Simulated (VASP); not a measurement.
# Al4Si in VASP: a series of runs

The runs below take Al4Si through single point, with PBE.

All numbers are computed with VASP 6.6.1; they aren't measurements. Logs are shortened: lines on timing, memory, paths and dates and some standing lists are left out, and cuts for length are marked.

### Step 1. The cell of the first run

The cell holds a slab with vacuum, 5 atoms: a = 2.857 Å, b = 2.857 Å, c = 25.332 Å, α = 90.00°, β = 90.00°, γ = 120.00°.

### Step 2. Single point, PBE

File INCAR:

```
SYSTEM = Al4Si
PREC     = Accurate       ! precision mode
ENCUT    = 520            ! plane-wave cutoff, eV
EDIFF    = 1E-6           ! SCF threshold, eV
ISMEAR   = -1             ! smearing method
SIGMA    = 0.08           ! smearing width, eV
LREAL    = .False.        ! projectors in reciprocal space
LASPH    = .True.         ! aspherical terms in the spheres
NELM     = 60             ! most SCF steps
ALGO     = Normal         ! electronic algorithm
ISIF     = 2              ! what is computed and relaxed
LWAVE    = .False.        ! write WAVECAR
LCHARG   = .False.        ! write CHGCAR
LDIPOL   = .True.       
IDIPOL   = 3            
DIPOL    = 0.5 0.5 0.500
GGA      = PE             ! functional
NBANDS   = 16             ! bands
```

File KPOINTS:

```
regular mesh
0
Gamma
  16 16 1
  0 0 0
```

File POSCAR:

```
Al4Si
1.0
    2.8574853682      0.0000000000      0.0000000000
   -1.4287426841      2.4746549198      0.0000000000
    0.0000000000      0.0000000000     25.3325000000
Al Si
4 1
Direct
    0.8333333333      0.1666666667      0.3137545030
    0.1666666667      0.8333333333      0.4073592054
    0.8333333333      0.1666666667      0.5926407961
    0.1666666667      0.8333333333      0.6862454957
    0.5000000000      0.5000000000      0.4999999998
```

Potentials or basis: VASP PAW PBE potentials, release 64 (Al, Si).

Launch:

```console
> cat potpaw_PBE.64/Al/POTCAR potpaw_PBE.64/Si/POTCAR > POTCAR
> mpirun -np 1 vasp_std > vasp.out
```

OUTCAR:

```text
SYSTEM = Al4Si
   PREC = Accurate
   ENCUT = 520
   EDIFF = 1E-6
   ISMEAR = -1
   LREAL = .False.
   LASPH = .True.
   NELM = 60
   ISIF = 2
   GGA = PE

 ion  position               nearest neighbor table
   1  0.833  0.167  0.314-   2 2.89   2 2.89   2 2.89
   2  0.167  0.833  0.407-   5 2.87   5 2.87   5 2.87   1 2.89   1 2.89   1 2.89
   3  0.833  0.167  0.593-   5 2.87   5 2.87   5 2.87   4 2.89   4 2.89   4 2.89
   4  0.167  0.833  0.686-   3 2.89   3 2.89   3 2.89
   5  0.500  0.500  0.500-   2 2.87   2 2.87   2 2.87   3 2.87   3 2.87   3 2.87

  LATTYP: Found a hexagonal cell.
 ALAT       =     2.8574853682
 C/A-ratio  =     8.8653122364

  Lattice vectors:

 A1 = (   2.8574853682,   0.0000000000,   0.0000000000)
 A2 = (  -1.4287426841,   2.4746549198,   0.0000000000)
 A3 = (   0.0000000000,   0.0000000000,  25.3325000000)

Analysis of symmetry for initial positions (statically):
=====================================================================
 Subroutine PRICEL returns:
 Original cell was already a primitive cell.

 Routine SETGRP: Setting up the symmetry group for a
 hexagonal supercell.

 Subroutine GETGRP returns: Found 12 space group operations
 (whereof  4 operations were pure point group operations)
 out of a pool of 24 trial point group operations.

The static configuration has the point symmetry C_2h.
 The point group associated with its full space group is D_3d.

Analysis of symmetry for dynamics (positions and initial velocities):
=====================================================================
 Subroutine PRICEL returns:
 Original cell was already a primitive cell.

 Routine SETGRP: Setting up the symmetry group for a
 hexagonal supercell.

 Subroutine GETGRP returns: Found 12 space group operations
 (whereof  4 operations were pure point group operations)
 out of a pool of 24 trial point group operations.

The dynamic configuration has the point symmetry C_2h.
 The point group associated with its full space group is D_3d.

 Subroutine INISYM returns: Found 12 space group operations
 (whereof  4 operations are pure point group operations),
 and found     1 'primitive' translations

----------------------------------------------------------------------------------------

                                     Primitive cell

  volume of cell :     179.1335

  direct lattice vectors                    reciprocal lattice vectors
     2.857485368  0.000000000  0.000000000     0.349958047  0.202048373  0.000000000
    -1.428742684  2.474654920  0.000000000     0.000000000  0.404096746  0.000000000
     0.000000000  0.000000000 25.332500000     0.000000000  0.000000000  0.039474983

  length of vectors
     2.857485368  2.857485368 25.332500000     0.404096746  0.404096746  0.039474983

  position of ions in fractional coordinates (direct lattice)
     0.833333333  0.166666667  0.313754503
     0.166666667  0.833333333  0.407359205
     0.833333333  0.166666667  0.592640796
     0.166666667  0.833333333  0.686245496
     0.500000000  0.500000000  0.500000000

  ion indices of the primitive-cell ions
   primitive index   ion index
                 1           1
                 2           2
                 3           3
                 4           4
                 5           5

----------------------------------------------------------------------------------------

 KPOINTS: regular mesh

Automatic generation of k-mesh.
 Grid dimensions read from file:
 generate k-points for:   16   16    1

 Generating k-lattice:

  Cartesian coordinates                     Fractional coordinates (reciprocal lattice)
     0.021872378  0.012628023  0.000000000     0.062500000  0.000000000  0.000000000
     0.000000000  0.025256047  0.000000000     0.000000000  0.062500000  0.000000000
     0.000000000  0.000000000  0.039474983     0.000000000  0.000000000  1.000000000

  Length of vectors
     0.025256047  0.025256047  0.039474983

  Shift w.r.t. Gamma in fractional coordinates (k-lattice)
     0.000000000  0.000000000  0.000000000

 Subroutine IBZKPT returns following result:
 ===========================================

 Found     30 irreducible k-points:

 Following reciprocal coordinates:
            Coordinates               Weight
  0.000000  0.000000  0.000000      1.000000
  0.062500  0.000000  0.000000      6.000000
  0.125000  0.000000  0.000000      6.000000
  0.187500  0.000000  0.000000      6.000000
  0.250000  0.000000  0.000000      6.000000
  0.312500  0.000000  0.000000      6.000000
[... 16 lines left out ...]
  0.187500  0.187500  0.000000      6.000000
  0.250000  0.187500  0.000000     12.000000
 [... further k-points ...]
   k-points           NKPTS =     30   k-points in BZ     NKDIM =     30   number of bands    NBANDS=     16
   number of dos      NEDOS =    301   number of ions     NIONS =      5
   total plane-waves  NPLWV = 110592
   dimension x,y,z NGX =    24 NGY =   24 NGZ =  192
   dimension x,y,z NGXF=    48 NGYF=   48 NGZF=  384
   ions per type =               4   1
   NGX,Y,Z   is equivalent  to a cutoff of  13.96, 13.96, 12.60 a.u.
   NGXF,Y,Z  is equivalent  to a cutoff of  27.93, 27.93, 25.20 a.u.
 SYSTEM =  Al4Si
   PREC   = accura    normal or accurate (medium, high low for compatibility)
   ISTART =      0    job   : 0-new  1-cont  2-samecut
   ICHARG =      2    charge: 1-file 2-atom 10-const
   ISPIN  =      1    spin polarized calculation?
   LNONCOLLINEAR =      F non collinear calculations
   LSORBIT =      F    spin-orbit coupling
   LASPH  =      T    aspherical Exc in radial PAW
   ENCUT  =  520.0 eV  38.22 Ry    6.18 a.u.   5.31  5.31 47.10*2*pi/ulx,y,z
   NELM   =     60;   NELMIN=  2; NELMDL= -5     # of ELM steps
   EDIFF  = 0.1E-05   stopping-criterion for ELM
   LREAL  =      F    real-space projection
   EDIFFG = 0.1E-04   stopping-criterion for IOM
   NSW    =      0    number of steps for IOM
   IBRION =     -1    ionic relax: 0-MD 1-quasi-New 2-CG
   NFREE  =      0    steps in history (QN), initial steepest desc. (CG)
   ISIF   =      2    stress and relaxation
   ISYM   =      2    0-nonsym 1-usesym 2-fastsym
   POTIM  = 0.5000    time-step for ionic-motion
   TEBEG  =    0.0;   TEEND  =   0.0 temperature during run
   PSTRESS=    0.0 pullay stress
   NELECT =      16.0000    total number of electrons
   NUPDOWN=      -1.0000    fix difference up-down
   EMIN   =  10.00;   EMAX   =-10.00  energy-range for DOS
   EFERMI =   0.00;   METHOD = LEGACY
   ISMEAR =    -1;   SIGMA  =   0.08  broadening in eV -4-tet -1-fermi 0-gaus
   EFERMI_NEDOS =   21; number of points for ismear=-14 and -15
   IALGO  =     38    algorithm
   IMIX   =      4    mixing-type and parameters
     AMIX     =   0.40;   BMIX     =  1.00
     AMIX_MAG =   1.60;   BMIX_MAG =  1.00
  volume/ion in A,a.u.               =      35.83       241.77
  Fermi-wavevector in a.u.,A,eV,Ry     =   0.731795  1.382891  7.286239  0.535523
  Thomas-Fermi vector in A             =   1.824099
   LORBIT       =      0    0 simple, 1 ext, 2 COOP (PROOUT), +10 PAW based schemes
   GGA     = PE    functional components
   LHFCALC =     F    Hartree Fock is set to
   AEXX    =    0.0000 exact exchange contribution
   IVDW    =     0    specifies the selected vdW correction
   LEPSILON=     F    determine dielectric tensor
   LRPA    =     F    only Hartree local field effects (RPA)
 non-spin polarized calculation
  energy-cutoff  :      520.00
  volume of cell :      179.13
 maximum number of plane-waves:      4871
 NGX is ok and might be reduce to    24
   NGX = 11   NGY = 11   NGZ = 95

 dipolmoment           0.000000      0.000000     -0.000000 electrons x Angstroem

 number of electron      15.9999999 magnetization

 dipolmoment           0.000000      0.000000      0.000000 electrons x Angstroem

 Free energy of the ion-electron system (eV)
  ---------------------------------------------------
  ext. energy  EPLUGINS =         0.00000000
  ---------------------------------------------------
  free energy    TOTEN  =       -19.20390343 eV

  energy without entropy =      -19.15636922  energy(sigma->0) =      -19.18013633

 E-fermi :   1.5773     XC(G=0):  -5.4955

 val. band max:        1.5091048402   @ k =   0.3125   0.2500   0.0000
 cond. band min:       1.6161234934   @ k =   0.1875   0.1875   0.0000
 fundamental gap:      0.1070186531
 Fermi energy:         1.5772664216

 k-point     1 :       0.0000    0.0000    0.0000
  band No.  band energies     occupation
      1     -10.4443      2.00000
      2      -8.5942      2.00000
      3      -7.9189      2.00000
      4      -6.1491      2.00000
      5      -4.5002      2.00000
      6      -2.3379      2.00000
[... 8 lines left out ...]
     15       9.7661      0.00000
     16       9.7788      0.00000

 k-point     2 :       0.0625    0.0000    0.0000
  band No.  band energies     occupation
      1     -10.3517      2.00000
      2      -8.5003      2.00000
      3      -7.8255      2.00000
      4      -6.0567      2.00000
      5      -4.4072      2.00000
      6      -2.2495      2.00000
[... 8 lines left out ...]
     15       9.2909      0.00000
     16       9.6357      0.00000

 k-point     3 :       0.1250    0.0000    0.0000
  band No.  band energies     occupation
      1     -10.0743      2.00000
      2      -8.2192      2.00000
      3      -7.5459      2.00000
      4      -5.7801      2.00000
      5      -4.1289      2.00000
      6      -1.9849      2.00000
[... 8 lines left out ...]
     15       8.4435      0.00000
     16       8.9429      0.00000

 k-point     4 :       0.1875    0.0000    0.0000
  band No.  band energies     occupation
      1      -9.6132      2.00000
      2      -7.7519      2.00000
      3      -7.0810      2.00000
      4      -5.3206      2.00000
      5      -3.6671      2.00000
      6      -1.5454      2.00000
[... 8 lines left out ...]
     15       7.6264      0.00000
     16       8.0304      0.00000

 k-point     5 :       0.2500    0.0000    0.0000
  band No.  band energies     occupation
      1      -8.9703      2.00000
      2      -7.1004      2.00000
      3      -6.4328      2.00000
      4      -4.6811      2.00000
      5      -3.0255      2.00000
      6      -0.9359      2.00000
[... 8 lines left out ...]
     15       6.9715      0.00000
     16       7.2909      0.00000

 k-point     6 :       0.3125    0.0000    0.0000
  band No.  band energies     occupation
      1      -8.1485      2.00000
      2      -6.2675      2.00000
      3      -5.6041      2.00000
      4      -3.8666      2.00000
      5      -2.2111      2.00000
      6      -0.2003      2.00000
[... 8 lines left out ...]
     15       6.7882      0.00000
     16       7.7199      0.00000
[... 267 lines left out ...]
 k-point    21 :       0.3750    0.1250    0.0000
  band No.  band energies     occupation
      1      -5.7381      2.00000
      2      -3.8057      2.00000
      3      -3.1753      2.00000
      4      -2.7119      2.00000
      5      -1.5862      2.00000
      6      -0.9251      2.00000
[... 8 lines left out ...]
     15       5.2511      0.00000
     16       5.4136      0.00000

 k-point    22 :       0.4375    0.1250    0.0000
  band No.  band energies     occupation
      1      -4.7681      2.00000
      2      -3.8801      2.00000
      3      -2.5636      2.00000
      4      -2.3772      2.00000
      5      -1.8525      2.00000
      6      -1.7912      2.00000
[... 8 lines left out ...]
     15       5.2600      0.00000
     16       5.8971      0.00000

 k-point    23 :       0.1875    0.1875    0.0000
  band No.  band energies     occupation
      1      -7.9660      2.00000
      2      -6.0831      2.00000
      3      -5.4204      2.00000
      4      -3.6858      2.00000
      5      -2.0298      2.00000
      6       0.0014      2.00000
[... 8 lines left out ...]
     15       6.0636      0.00000
     16       6.6139      0.00000

 k-point    24 :       0.2500    0.1875    0.0000
  band No.  band energies     occupation
      1      -7.0613      2.00000
      2      -5.1656      2.00000
      3      -4.5073      2.00000
      4      -2.7951      2.00000
      5      -1.1472      2.00000
      6       0.0381      2.00000
[... 8 lines left out ...]
     15       5.6633      0.00000
     16       5.9494      0.00000

 [... further k-points ...]

------------------------ aborting loop because EDIFF is reached ----------------------------------------

 vacuum level on the upper side and lower side of the slab       (xc-potential included)        -0.100        -0.100

  FORCE on cell =-STRESS in cart. coord.  units (eV):
  Direction    XX          YY          ZZ          XY          YZ          ZX
  --------------------------------------------------------------------------------------
  -------------------------------------------------------------------------------------
  Total       -2.4922196     -2.4922196     -1.6703702      0.0000000      0.0000000     -0.0000000
  in kB      -22.2905187    -22.2905187    -14.9398629      0.0000000      0.0000000     -0.0000000
  external PRESSURE =     -19.8403001 kB  Pullay stress =       0.0000000 kB

 VOLUME and BASIS-vectors are now :
 -----------------------------------------------------------------------------
  energy-cutoff  :      520.00
  volume of cell :      179.13
      direct lattice vectors                 reciprocal lattice vectors
     2.857485368  0.000000000  0.000000000     0.349958047  0.202048373  0.000000000
    -1.428742684  2.474654920  0.000000000     0.000000000  0.404096746  0.000000000
     0.000000000  0.000000000 25.332500000     0.000000000  0.000000000  0.039474983

 POSITION                                       TOTAL-FORCE (eV/Angst)
 -----------------------------------------------------------------------------------
      2.14311      0.41244      7.94819        -0.000000     -0.000000      0.010541
     -0.71437      2.06221     10.31943         0.000000     -0.000000      0.333818
      2.14311      0.41244     15.01307        -0.000000      0.000000     -0.333818
     -0.71437      2.06221     17.38431         0.000000      0.000000     -0.010541
      0.71437      1.23733     12.66625        -0.000000      0.000000      0.000000
 -----------------------------------------------------------------------------------
    total drift:                               -0.000000      0.000000      0.000001

  FREE ENERGIE OF THE ION-ELECTRON SYSTEM (eV)
  ---------------------------------------------------
  free  energy   TOTEN  =       -19.2039034294 eV

  energy  without entropy=      -19.1563692248  energy(sigma->0) =      -19.18013633

 vacuum level on the upper side and lower side of the slab         5.572         5.572
```

It took 4.6 min on 1 thread of AMD EPYC 7R13, shared host; peak memory 0.34 GiB.

What came out:

- Free energy: -19.2039 eV
- Largest force: 0.334 eV/Å
- Band gap on the k mesh: zero (bands 8 and 9 overlap by 3.00 eV)

Forces on the atoms (eV/Å):
```
Al   0.000  0.000  0.011
Al   0.000  0.000  0.334
Al   0.000  0.000 -0.334
Al   0.000  0.000 -0.011
Si   0.000  0.000  0.000
```

### Step 3. Single point, PBE

File INCAR:

```
PREC     = Accurate       # precision mode
ENCUT    = 520            # plane-wave cutoff, eV
EDIFF    = 1E-7           # SCF threshold, eV
ISMEAR   = -1             # smearing method
SIGMA    = 0.08           # smearing width, eV
LREAL    = F              # projectors in reciprocal space
LASPH    = T              # aspherical terms in the spheres
NELM     = 80             # most SCF steps
ALGO     = Normal         # electronic algorithm
ISIF     = 2              # what is computed and relaxed
LWAVE    = F              # write WAVECAR
LCHARG   = F              # write CHGCAR
LDIPOL   = T            
IDIPOL   = 3            
DIPOL    = 0.5 0.5 0.500
GGA      = PE             # functional
NBANDS   = 16             # bands
```

File KPOINTS:

```
regular mesh
0
Gamma
  16 16 1
```

POSCAR is that of step 2.

Potentials or basis: VASP PAW PBE potentials, release 64 (Al, Si).

Launch:

```console
> cat potpaw_PBE.64/Al/POTCAR potpaw_PBE.64/Si/POTCAR > POTCAR
> mpirun -np 1 vasp_std > vasp.out
```

Run time: 4.9 min. Hardware: 1 thread of AMD EPYC 7R13, shared host; peak memory 0.34 GiB.

Results (log left out):

```
Free energy            : -19.2039 eV
Largest force          : 0.334 eV/Å
Band gap on the k mesh : zero (bands 8 and 9 overlap by 3.00 eV)
```

Forces in eV/Å, atoms in the order of the input:
```
Al   0.000  0.000  0.011
Al   0.000  0.000  0.334
Al   0.000  0.000 -0.334
Al   0.000  0.000 -0.011
Si   0.000  0.000  0.000
```

Levels at points of the mesh, in eV from the Fermi level:
| k point | band 3 | band 4 | band 5 | band 6 | band 7 | band 8 | band 9 | band 10 | band 11 | band 12 |
| --- | --- | --- | --- | --- | --- | --- | --- | --- | --- | --- |
| (0.00, 0.00, 0.00) | -9.50 | -7.73 | -6.08 | -3.92 | -1.51 | 0.77 | 2.87 | 3.85 | 4.20 | 5.65 |
| (0.50, 0.00, 0.00) | -4.40 | -4.23 | -3.70 | -3.63 | -2.20 | -1.43 | -0.39 | -0.08 | 1.62 | 1.90 |

The gap in the log of VASP goes by the Fermi energy; the results here count the filled bands.